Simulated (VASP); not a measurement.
# RaSi (Cmcm) in VASP: further runs

Runs on RaSi. Level: PBE. Tasks: single point, relaxation of shape and atoms at fixed volume.

Program: VASP 6.6.1. These are calculated values, not measurements. Logs are shortened: lines on timing, memory, paths and dates and some standing lists are left out, and cuts for length are marked.

## 1. The cell of the first run

Symmetry: Cmcm, No. 63, orthorhombic system. The conventional cell has a = 4.975 Å, b = 14.332 Å, c = 4.392 Å, α = 90.00°, β = 90.00°, γ = 90.00°. Within 5.0 Å of Ra (site symmetry m2m) lie 7 Si at 3.51 to 4.70 Å and 10 Ra at 4.25 to 4.97 Å. Si (site symmetry m2m) has 2 Si at 2.55 Å and 6 Ra at 3.51 to 3.52 Å within 3.6 Å.

## 2. Single point, PBE (39.14 Å³/atom)

File INCAR:

```
SYSTEM = RaSi
ALGO = Normal
EDIFF = 1E-6
ENCUT = 520
GGA = PE
ISIF = 2
ISMEAR = 0
LASPH = .TRUE.
LCHARG = .TRUE.
LELF = .TRUE.
LREAL = .FALSE.
LVHAR = .TRUE.
LWAVE = .FALSE.
NBANDS = 22
NELM = 100
PREC = Accurate
SIGMA = 0.05
```

File KPOINTS:

```
k-points
0
G
  4 4 4
  0 0 0
```

File POSCAR:

```
RaSi
1.0
    2.4872676869     -7.1660485353      0.0000000000
    2.4872676869      7.1660485353      0.0000000000
    0.0000000000      0.0000000000      4.3921666102
Ra Si
2 2
Direct
    0.8730398224      0.1269601776      0.2500000000
    0.1269601776      0.8730398224      0.7500000000
    0.5453617087      0.4546382913      0.2500000000
    0.4546382913      0.5453617087      0.7500000000
```

Potentials or basis: VASP PAW PBE potentials, release 64 (Ra_sv, Si).

Started as:

```
> cat potpaw_PBE.64/Ra_sv/POTCAR potpaw_PBE.64/Si/POTCAR > POTCAR
> mpirun -np 1 vasp_std > vasp.out
```

OUTCAR:

```text
SYSTEM = RaSi
   EDIFF = 1E-6
   ENCUT = 520
   GGA = PE
   ISIF = 2
   ISMEAR = 0
   LASPH = .TRUE.
   LREAL = .FALSE.
   NELM = 100
   PREC = Accurate

 ion  position               nearest neighbor table
   1  0.873  0.127  0.250-
   2  0.127  0.873  0.750-
   3  0.545  0.455  0.250-   4 2.55   4 2.55
   4  0.455  0.545  0.750-   3 2.55   3 2.55

  LATTYP: Found a base centered orthorhombic cell.
 ALAT       =     4.9745353738
 B/A-ratio  =     2.8810926034
 C/A-ratio  =     0.8829300186

  Lattice vectors:

 A1 = (   2.4872676869,  -7.1660485353,   0.0000000000)
 A2 = (   2.4872676869,   7.1660485353,   0.0000000000)
 A3 = (   0.0000000000,   0.0000000000,   4.3921666102)

Analysis of symmetry for initial positions (statically):
=====================================================================
 Subroutine PRICEL returns:
 Original cell was already a primitive cell.

 Routine SETGRP: Setting up the symmetry group for a
 base centered orthorhombic supercell.

 Subroutine GETGRP returns: Found  8 space group operations
 (whereof  4 operations were pure point group operations)
 out of a pool of  8 trial point group operations.

The static configuration has the point symmetry C_2h.
 The point group associated with its full space group is D_2h.

Analysis of symmetry for dynamics (positions and initial velocities):
=====================================================================
 Subroutine PRICEL returns:
 Original cell was already a primitive cell.

 Routine SETGRP: Setting up the symmetry group for a
 base centered orthorhombic supercell.

 Subroutine GETGRP returns: Found  8 space group operations
 (whereof  4 operations were pure point group operations)
 out of a pool of  8 trial point group operations.

The dynamic configuration has the point symmetry C_2h.
 The point group associated with its full space group is D_2h.

 Subroutine INISYM returns: Found  8 space group operations
 (whereof  4 operations are pure point group operations),
 and found     1 'primitive' translations

----------------------------------------------------------------------------------------

                                     Primitive cell

  volume of cell :     156.5709

  direct lattice vectors                    reciprocal lattice vectors
     2.487267687 -7.166048535  0.000000000     0.201023799 -0.069773460  0.000000000
     2.487267687  7.166048535  0.000000000     0.201023799  0.069773460  0.000000000
     0.000000000  0.000000000  4.392166610     0.000000000  0.000000000  0.227678066

  length of vectors
     7.585430255  7.585430255  4.392166610     0.212788401  0.212788401  0.227678066

  position of ions in fractional coordinates (direct lattice)
     0.873039822  0.126960178  0.250000000
     0.126960178  0.873039822  0.750000000
     0.545361709  0.454638291  0.250000000
     0.454638291  0.545361709  0.750000000

  ion indices of the primitive-cell ions
   primitive index   ion index
                 1           1
                 2           2
                 3           3
                 4           4

----------------------------------------------------------------------------------------

 KPOINTS: k-points

Automatic generation of k-mesh.
 Grid dimensions read from file:
 generate k-points for:    4    4    4

 Generating k-lattice:

  Cartesian coordinates                     Fractional coordinates (reciprocal lattice)
     0.050255950 -0.017443365  0.000000000     0.250000000 -0.000000000  0.000000000
     0.050255950  0.017443365  0.000000000    -0.000000000  0.250000000  0.000000000
     0.000000000  0.000000000  0.056919517     0.000000000  0.000000000  0.250000000

  Length of vectors
     0.053197100  0.053197100  0.056919517

  Shift w.r.t. Gamma in fractional coordinates (k-lattice)
     0.000000000  0.000000000  0.000000000

 Subroutine IBZKPT returns following result:
 ===========================================

 Found     21 irreducible k-points:

 Following reciprocal coordinates:
            Coordinates               Weight
  0.000000  0.000000  0.000000      1.000000
  0.250000  0.000000  0.000000      4.000000
  0.500000  0.000000  0.000000      2.000000
  0.250000  0.250000  0.000000      2.000000
  0.500000  0.250000  0.000000      4.000000
 -0.250000  0.250000  0.000000      2.000000
[... 13 lines left out ...]
 -0.250000  0.250000  0.500000      2.000000
  0.500000  0.500000  0.500000      1.000000
   k-points           NKPTS =     21   k-points in BZ     NKDIM =     21   number of bands    NBANDS=     22
   number of dos      NEDOS =    301   number of ions     NIONS =      4
   total plane-waves  NPLWV = 112896
   dimension x,y,z NGX =    56 NGY =   56 NGZ =   36
   dimension x,y,z NGXF=   112 NGYF=  112 NGZF=   72
   ions per type =               2   2
   NGX,Y,Z   is equivalent  to a cutoff of  12.27, 12.27, 13.63 a.u.
   NGXF,Y,Z  is equivalent  to a cutoff of  24.55, 24.55, 27.25 a.u.
 SYSTEM =  RaSi
   PREC   = accura    normal or accurate (medium, high low for compatibility)
   ISTART =      0    job   : 0-new  1-cont  2-samecut
   ICHARG =      2    charge: 1-file 2-atom 10-const
   ISPIN  =      1    spin polarized calculation?
   LNONCOLLINEAR =      F non collinear calculations
   LSORBIT =      F    spin-orbit coupling
   LASPH  =      T    aspherical Exc in radial PAW
   ENCUT  =  520.0 eV  38.22 Ry    6.18 a.u.  14.10 14.10  8.17*2*pi/ulx,y,z
   NELM   =    100;   NELMIN=  2; NELMDL= -5     # of ELM steps
   EDIFF  = 0.1E-05   stopping-criterion for ELM
   LREAL  =      F    real-space projection
   EDIFFG = 0.1E-04   stopping-criterion for IOM
   NSW    =      0    number of steps for IOM
   IBRION =     -1    ionic relax: 0-MD 1-quasi-New 2-CG
   NFREE  =      0    steps in history (QN), initial steepest desc. (CG)
   ISIF   =      2    stress and relaxation
   ISYM   =      2    0-nonsym 1-usesym 2-fastsym
   POTIM  = 0.5000    time-step for ionic-motion
   TEBEG  =    0.0;   TEEND  =   0.0 temperature during run
   PSTRESS=    0.0 pullay stress
   NELECT =      28.0000    total number of electrons
   NUPDOWN=      -1.0000    fix difference up-down
   EMIN   =  10.00;   EMAX   =-10.00  energy-range for DOS
[... 5 lines left out ...]
     AMIX     =   0.40;   BMIX     =  1.00
     AMIX_MAG =   1.60;   BMIX_MAG =  1.00
  volume/ion in A,a.u.               =      39.14       264.15
  Fermi-wavevector in a.u.,A,eV,Ry     =   0.922339  1.742968 11.574597  0.850709
  Thomas-Fermi vector in A             =   2.047855
   LORBIT       =      0    0 simple, 1 ext, 2 COOP (PROOUT), +10 PAW based schemes
   GGA     = PE    functional components
   LHFCALC =     F    Hartree Fock is set to
   AEXX    =    0.0000 exact exchange contribution
   IVDW    =     0    specifies the selected vdW correction
   LEPSILON=     F    determine dielectric tensor
   LRPA    =     F    only Hartree local field effects (RPA)
 non-spin polarized calculation
 Gauss-broadening in eV      SIGMA  =   0.05
  energy-cutoff  :      520.00
  volume of cell :      156.57
 maximum number of plane-waves:      4244
   NGX = 29   NGY = 29   NGZ = 17

 number of electron      27.9999998 magnetization

 Free energy of the ion-electron system (eV)
  ---------------------------------------------------
  ext. energy  EPLUGINS =         0.00000000
  ---------------------------------------------------
  free energy    TOTEN  =       -14.40671483 eV

  energy without entropy =      -14.40663270  energy(sigma->0) =      -14.40667376

 E-fermi :   4.0744     XC(G=0):  -8.4029

 val. band max:        3.9778178269   @ k =   0.2500   0.0000   0.0000
 cond. band min:       4.1629230627   @ k =   0.0000   0.0000   0.2500
 fundamental gap:      0.1851052358
 Fermi energy:         4.0744312789

 k-point     1 :       0.0000    0.0000    0.0000
  band No.  band energies     occupation
      1     -26.2104      2.00000
      2     -26.1766      2.00000
      3      -8.5258      2.00000
      4      -7.9854      2.00000
      5      -7.9478      2.00000
      6      -7.8455      2.00000
[... 14 lines left out ...]
     21       7.3007      0.00000
     22       7.5605      0.00000

 k-point     2 :       0.2500    0.0000    0.0000
  band No.  band energies     occupation
      1     -26.2064      2.00000
      2     -26.1770      2.00000
      3      -8.4441      2.00000
      4      -8.2396      2.00000
      5      -8.0462      2.00000
      6      -7.8201      2.00000
[... 14 lines left out ...]
     21       7.1033      0.00000
     22       7.4302      0.00000

 k-point     3 :       0.5000    0.0000    0.0000
  band No.  band energies     occupation
      1     -26.2021      2.00000
      2     -26.1778      2.00000
      3      -8.4692      2.00000
      4      -8.3552      2.00000
      5      -8.0968      2.00000
      6      -7.8468      2.00000
[... 14 lines left out ...]
     21       7.7571      0.00000
     22       8.0581      0.00000

 k-point     4 :       0.2500    0.2500    0.0000
  band No.  band energies     occupation
      1     -26.2021      2.00000
      2     -26.1778      2.00000
      3      -8.4947      2.00000
      4      -8.2858      2.00000
      5      -8.1569      2.00000
      6      -7.8306      2.00000
[... 14 lines left out ...]
     21       7.6985      0.00000
     22       8.1797      0.00000

 k-point     5 :       0.5000    0.2500    0.0000
  band No.  band energies     occupation
      1     -26.2020      2.00000
      2     -26.1815      2.00000
      3      -8.4488      2.00000
      4      -8.1888      2.00000
      5      -8.0096      2.00000
      6      -7.8917      2.00000
[... 342 lines left out ...]
 k-point    19 :       0.5000    0.2500    0.5000
  band No.  band energies     occupation
      1     -26.1750      2.00000
      2     -26.1750      2.00000
      3      -8.4125      2.00000
      4      -8.4125      2.00000
      5      -8.0240      2.00000
      6      -8.0240      2.00000
[... 14 lines left out ...]
     21       8.4159      0.00000
     22       8.4159      0.00000

 k-point    20 :      -0.2500    0.2500    0.5000
  band No.  band energies     occupation
      1     -26.1767      2.00000
      2     -26.1767      2.00000
      3      -8.4357      2.00000
      4      -8.4357      2.00000
      5      -7.9552      2.00000
      6      -7.9552      2.00000
[... 14 lines left out ...]
     21       7.7628      0.00000
     22       7.7628      0.00000

 k-point    21 :       0.5000    0.5000    0.5000
  band No.  band energies     occupation
      1     -26.1767      2.00000
      2     -26.1767      2.00000
      3      -8.4861      2.00000
      4      -8.4861      2.00000
      5      -7.8952      2.00000
      6      -7.8952      2.00000
[... 14 lines left out ...]
     21       8.3710      0.00000
     22       8.3710      0.00000

------------------------ aborting loop because EDIFF is reached ----------------------------------------

  FORCE on cell =-STRESS in cart. coord.  units (eV):
  Direction    XX          YY          ZZ          XY          YZ          ZX
  --------------------------------------------------------------------------------------
  -------------------------------------------------------------------------------------
  Total       -1.0555903     -1.1446332     -1.0827640      0.0000000      0.0000000      0.0000000
  in kB      -10.8017697    -11.7129377    -11.0798354      0.0000000      0.0000000      0.0000000
  external PRESSURE =     -11.1981809 kB  Pullay stress =       0.0000000 kB

 VOLUME and BASIS-vectors are now :
 -----------------------------------------------------------------------------
  energy-cutoff  :      520.00
  volume of cell :      156.57
      direct lattice vectors                 reciprocal lattice vectors
     2.487267687 -7.166048535  0.000000000     0.201023799 -0.069773460  0.000000000
     2.487267687  7.166048535  0.000000000     0.201023799  0.069773460  0.000000000
     0.000000000  0.000000000  4.392166610     0.000000000  0.000000000  0.227678066

 POSITION                                       TOTAL-FORCE (eV/Angst)
 -----------------------------------------------------------------------------------
      2.48727     -5.34644      1.09804         0.000000     -0.002081      0.000000
      2.48727      5.34644      3.29412         0.000000      0.002081      0.000000
      2.48727     -0.65013      1.09804         0.000000      0.002714     -0.000000
      2.48727      0.65013      3.29412         0.000000     -0.002714     -0.000000
 -----------------------------------------------------------------------------------
    total drift:                               -0.000000     -0.000000      0.000000

  FREE ENERGIE OF THE ION-ELECTRON SYSTEM (eV)
  ---------------------------------------------------
  free  energy   TOTEN  =       -14.4067148293 eV

  energy  without entropy=      -14.4066326954  energy(sigma->0) =      -14.40667376
```

Wall time 1.8 min (1 thread of Intel Xeon Platinum 8375C at 2.90GHz (Ice Lake), shared host); peak memory 0.37 GiB.

Results:

```
Free energy            : -14.4067 eV
Pressure               : -1.1 GPa
Band gap on the k mesh : zero (bands 14 and 15 overlap by 0.32 eV)
```

Forces on the atoms (eV/Å):
```
Ra   0.000 -0.002  0.000
Ra   0.000  0.002  0.000
Si   0.000  0.003  0.000
Si   0.000 -0.003  0.000
```

Levels at points of the mesh, in eV from the Fermi level:
```tsv
k point	band 10	band 11	band 12	band 13	band 14	band 15	band 16	band 17	band 18	band 19
(0.00, 0.00, 0.00)	-4.82	-2.13	-1.75	-1.64	-0.74	0.94	1.53	1.63	1.72	2.84
(0.50, 0.00, 0.00)	-4.07	-2.88	-2.40	-1.17	-0.60	0.35	0.90	1.81	1.93	1.97
(0.50, 0.50, 0.00)	-4.94	-2.14	-1.68	-1.16	-0.92	0.17	0.76	1.80	2.62	2.77
(0.00, 0.00, 0.50)	-7.05	-1.91	-1.91	-1.14	-1.14	0.19	0.19	2.34	2.34	3.59
(0.50, 0.00, 0.50)	-7.20	-1.97	-1.97	-1.14	-1.14	1.16	1.16	2.36	2.36	3.96
(0.50, 0.50, 0.50)	-7.03	-2.12	-2.12	-1.02	-1.02	0.43	0.43	1.66	1.66	2.36
```

Caveat: spin-orbit coupling is left out, which moves the levels of the heavy elements.

[end of part 1 of 2]

The gap in the log of VASP goes by the Fermi energy; the results here count the filled bands.